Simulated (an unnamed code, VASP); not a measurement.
**ZnF2 in VASP and in the unnamed code**

The input INCAR:

```
PREC = Accurate
ENCUT = 600
EDIFF = 1E-6
ISMEAR = 0
SIGMA = 0.01
LREAL = False
LASPH = True
NELM = 120
ALGO = Normal
ISIF = 2
LWAVE = False
LCHARG = False
GGA = PE
NBANDS = 35
GGA_COMPAT = False
```

Contents of KPOINTS:

```
regular mesh
0
Gamma
  4 4 6
```

File POSCAR:

```
ZnF2
1.0
    4.7521913131      0.0000000000      0.0000000000
    0.0000000000      4.7521913131      0.0000000000
    0.0000000000      0.0000000000      3.1434002365
Zn F
2 4
Direct
    0.0000000000      0.0000000000      0.0000000000
    0.5000000000      0.5000000000      0.5000000000
    0.3043954841      0.3043954841      0.0000000000
    0.1956045159      0.8043954841      0.5000000000
    0.8043954841      0.1956045159      0.5000000000
    0.6956045159      0.6956045159      0.0000000000
```

Input for the unnamed code:

```yaml
crystal:
  lattice:
    - [4.7521913131, 0.0, 0.0]
    - [0.0, 4.7521913131, 0.0]
    - [0.0, 0.0, 3.1434002365]
  atoms:
    - { symbol: Zn, position: [0.0, 0.0, 0.0] }
    - { symbol: Zn, position: [0.5, 0.5, 0.5] }
    - { symbol: F, position: [0.3043954841, 0.3043954841, 0.0] }
    - { symbol: F, position: [0.1956045159, 0.8043954841, 0.5] }
    - { symbol: F, position: [0.8043954841, 0.1956045159, 0.5] }
    - { symbol: F, position: [0.6956045159, 0.6956045159, 0.0] }
kpoints:
  mp_grid: { grid: [4, 4, 6] }
hamiltonian:
  xc: pbe
scf:
  occupations: { method: fixed }
  n_extra_bands: 5
output:
  forces: true
  stress: true
  eigenvalues: true
```

Alike in both runs: task single point; functional PBE; k mesh 4 × 4 × 6; no spin polarisation.

|  | VASP | unnamed code |
| --- | --- | --- |
| version | VASP 6.6.1 | unnamed code |
| potentials or method | VASP PAW PBE potentials, release 64 (Zn, F) | plane waves, PAW |
| plane-wave cutoff (eV) | 600 | 420 |
| occupations | gaussian, width 0.01 eV | fixed |
| valence electrons in the cell | 52 | 52 |

```tsv
	VASP	unnamed code	unnamed code less VASP
gap on the k mesh at the Fermi level (eV)	3.51	3.58	+0.073
pressure (GPa)	3.9	3.4	-0.54
traceless stress, the component that is largest in VASP (GPa)	0.71	0.50	-0.218
rms of the force components (eV/Å)	0.034	0.027	-0.0073
```

Atom by atom the forces differ by 0.007 eV/Å (rms over components).

How long it took:

- unnamed code: 1.4 s of wall time on 2 threads of an Arm Neoverse V2, started by `dft run input.yaml --threads 2 --pin off --max-ram 3686MiB --backend cpu --events-out ev --progress --plain --runs-dir out`.

Each time is that of a single run on a shared host, so it is rough. A run may also have computed things that aren't shown. The unnamed code was a development build.
